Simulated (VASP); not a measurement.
Set up this calculation in VASP 6.6.1, as the native input.

- Task: single point
- Functional: PBE
- Potentials or basis: VASP PAW PBE potentials, release 64 (Zr_sv, Ti_sv, B)
- Cutoff: 500 eV
- k mesh: 4 × 4 × 5
- Occupations: gaussian, width 0.2 eV
- Spin: no spin polarisation
- Dipole correction: no
- Further INCAR settings: ALGO = Normal; EDIFF = 1e-06; NBANDS = 32

The structure of ZrTi2B3 lies in POSCAR:

```
ZrTi2B3
1.0
    4.8096504524     -0.0000000028      0.0000000000
   -2.4048252238      4.1652794765      0.0000000000
    0.0000000000      0.0000000000      4.6042976700
Zr Ti B
1 2 3
Direct
    0.0000000000      0.0000000000      0.0000000000
    0.3333333333      0.6666666667      0.0000000000
    0.6666666667      0.3333333333      0.0000000000
    0.3333333333      0.6666666667      0.5000000000
    0.6666666667      0.3333333333      0.5000000000
    0.0000000000      0.0000000000      0.5000000000
```

The cell was generated, and may not be a known phase.

The input as run:

INCAR

```
SYSTEM = ZrTi2B3
PREC = Accurate
ENCUT = 500
EDIFF = 1E-6
ISMEAR = 0
SIGMA = 0.2
LREAL = .False.
LASPH = .True.
NELM = 120
ALGO = Normal
ISIF = 2
LWAVE = .False.
LCHARG = .False.
GGA = PE
NBANDS = 32
GGA_COMPAT = .False.
```

KPOINTS

```
regular mesh
0
Gamma
  4 4 5
  0 0 0
```

Potentials or basis: VASP PAW PBE potentials, release 64 (Zr_sv, Ti_sv, B).

Command:

```console
$ cat potpaw_PBE.64/Zr_sv/POTCAR potpaw_PBE.64/Ti_sv/POTCAR potpaw_PBE.64/B/POTCAR > POTCAR
$ mpirun -np 1 vasp_std > vasp.out
```

It gave:

The pressure is -0.1 GPa and the band gap on the k mesh is zero (an odd number of electrons rules out a gap without spin polarisation).

Caveat: the k points lie up to 0.38 Å⁻¹ apart, too coarse for converged energies and pressures of a metal; an odd number of electrons without spin polarisation forces a metal; a magnetic or distorted state may lie lower.

Wall time 59 s on 1 thread of Intel Xeon 8481C, on a shared host, peak memory 0.21 GiB.
